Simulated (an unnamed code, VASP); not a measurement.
**Two plane-wave programs on Al**

```xyz
1
Lattice="0.0000 1.9918 1.9918 1.9918 0.0000 1.9918 1.9918 1.9918 0.0000" Properties=species:S:1:pos:R:3 pbc="T T T"
Al    0.0000    0.0000    0.0000
```

Alike in both runs: functional LDA; k mesh 18 × 18 × 18; occupations gaussian, width 0.1 eV; no spin polarisation.

The unnamed code relaxed the structure, and its values are those at the end. VASP's run is a single point on that final structure, the one shown.

|  | VASP | unnamed code |
| --- | --- | --- |
| version | VASP 6.6.1 | unnamed code |
| potentials or method | VASP PAW LDA potentials, release 64 (Al) | scalar-relativistic, plane waves, PAW |
| plane-wave cutoff (eV) | 500 | 420 |
| valence electrons in the cell | 3 | 3 |

The unnamed code gave:

| Quantity | Value |
| --- | --- |
| gap on the k mesh at the Fermi level (eV) | none |
| pressure (GPa) | 0.0 |

Task: Estimate VASP's values.

Result: gap on the k mesh at the Fermi level (eV): none; pressure (GPa): 0.1.

LDA's correlation is that of Perdew and Zunger in VASP and of Perdew and Wang (1992) in the unnamed code. A gap of «none» marks a metal or a gap that the smearing closes.

Cost of the runs:

|  | unnamed code | VASP |
| --- | --- | --- |
| wall time | 5.5 s | not given |
| run on | 4 threads | 1 core |
| processor | AMD EPYC (Zen 3) | AMD EPYC 7R13 |
| launch command | `dft run input.yaml --threads 4 --pin off --max-ram 10240MiB --backend cpu --events-out ev --progress --plain --runs-dir out` | `mpirun -np 1 vasp_std > vasp.out` |

Each time is that of a single run on a host shared with other jobs, which can slow it. The unnamed code's time covers its whole relaxation, of 6 steps. The unnamed code was a development build. These times show the scale of the cost.
